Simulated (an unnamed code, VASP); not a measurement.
# AlSi23HO48: VASP beside the unnamed code

```
Si O Al H
1.0
     9.83160    0.00000    0.00000
    -4.91580    8.51441    0.00000
     0.00000    0.00000   10.81820
Si O Al H
23 48 1 1
Direct
  0.26652 0.00591 0.16555
  0.00478 0.26684 0.33369
  0.23860 0.24052 0.99936
  0.26439 0.99147 0.66363
  0.98945 0.26476 0.83592
  0.22939 0.22235 0.50394
  0.27280 0.50397 0.17013
  0.00075 0.77147 0.33200
  0.23992 0.73941 0.00361
  0.00059 0.76136 0.83526
  0.23672 0.73276 0.49529
  0.77375 0.00131 0.16754
  0.49944 0.26899 0.33615
  0.72313 0.22764 0.00526
  0.76723 0.00036 0.66826
  0.49653 0.26214 0.83232
  0.73392 0.22943 0.49775
  0.76503 0.50095 0.17015
  0.50601 0.76944 0.33731
  0.73501 0.73423 0.00174
  0.76950 0.49465 0.66831
  0.50499 0.77157 0.83644
  0.73663 0.73539 0.50351
  0.06693 0.19703 0.44186
  0.30052 0.36787 0.11078
  0.14152 0.43319 0.27887
  0.20552 0.07262 0.05291
  0.36382 0.29570 0.39566
  0.43048 0.14329 0.22284
  0.07744 0.22143 0.94031
  0.28165 0.33455 0.62262
  0.11275 0.44361 0.77364
  0.20255 0.05176 0.54803
  0.36664 0.30065 0.88864
  0.42598 0.13074 0.72371
  0.07443 0.71482 0.44042
  0.29902 0.87052 0.11220
  0.13220 0.93679 0.27193
  0.21228 0.57478 0.06066
  0.37222 0.80593 0.38784
  0.43805 0.63850 0.22763
  0.07254 0.70731 0.94776
  0.29615 0.85489 0.61259
  0.13056 0.92382 0.77202
  0.20468 0.56508 0.54139
  0.36665 0.80036 0.89165
  0.44463 0.64195 0.73045
  0.56946 0.20323 0.44227
  0.78772 0.36071 0.11280
  0.63753 0.43543 0.28208
  0.70137 0.06523 0.06141
  0.86478 0.29163 0.38871
  0.93905 0.14303 0.21868
  0.55932 0.19801 0.94565
  0.79724 0.35929 0.60871
  0.63822 0.42471 0.77662
  0.70416 0.06475 0.55635
  0.85283 0.29007 0.89356
  0.93292 0.14111 0.72335
  0.56903 0.70468 0.45008
  0.80907 0.87071 0.10716
  0.64934 0.93075 0.28103
  0.70235 0.56872 0.06032
  0.86217 0.79601 0.39030
  0.93176 0.63800 0.22373
  0.57149 0.71533 0.95256
  0.79991 0.86581 0.61359
  0.64359 0.93946 0.78239
  0.71609 0.57381 0.56177
  0.85819 0.78370 0.88639
  0.93858 0.61837 0.73257
  0.27909 0.50268 0.65794
  0.05558 0.50568 0.75774
```

Alike in both runs: task single point; functional r2SCAN; k mesh 1 × 1 × 1; occupations gaussian, width 0.02 eV; no spin polarisation.

```csv
,VASP,unnamed code
version,VASP 6.6.1,unnamed code
potentials or method,"VASP PAW PBE potentials, release 64 (Si, O, Al, H)","scalar-relativistic, plane waves, PAW"
plane-wave cutoff (eV),520,500
valence electrons in the cell,384,384
```

|  | VASP | unnamed code | unnamed code less VASP |
| --- | --- | --- | --- |
| gap on the k mesh at the Fermi level (eV) | 6.16 | 6.16 | +0.005 |
| least direct gap on the mesh (eV) | 6.16 | 6.16 | +0.005 |

VASP's potentials were made for PBE, not for r2SCAN.

Time and hardware:

|  | VASP | unnamed code |
| --- | --- | --- |
| wall time | not given | 12 s |
| run on | 1 core | 4 threads |
| processor | Intel Xeon Platinum 8259CL (Skylake/Cascade Lake) | Intel Xeon Platinum 8488C (Sapphire Rapids) |
| launch command | `mpirun -np 1 vasp_gam > vasp.out` | `dft run input.yaml --threads 4 --pin off --max-ram 16384MiB --backend cpu --events-out ev --progress --plain --runs-dir out` |

Each run was timed once on a shared host, so it is rough. A run may also have computed things that aren't shown. The unnamed code was a development build.
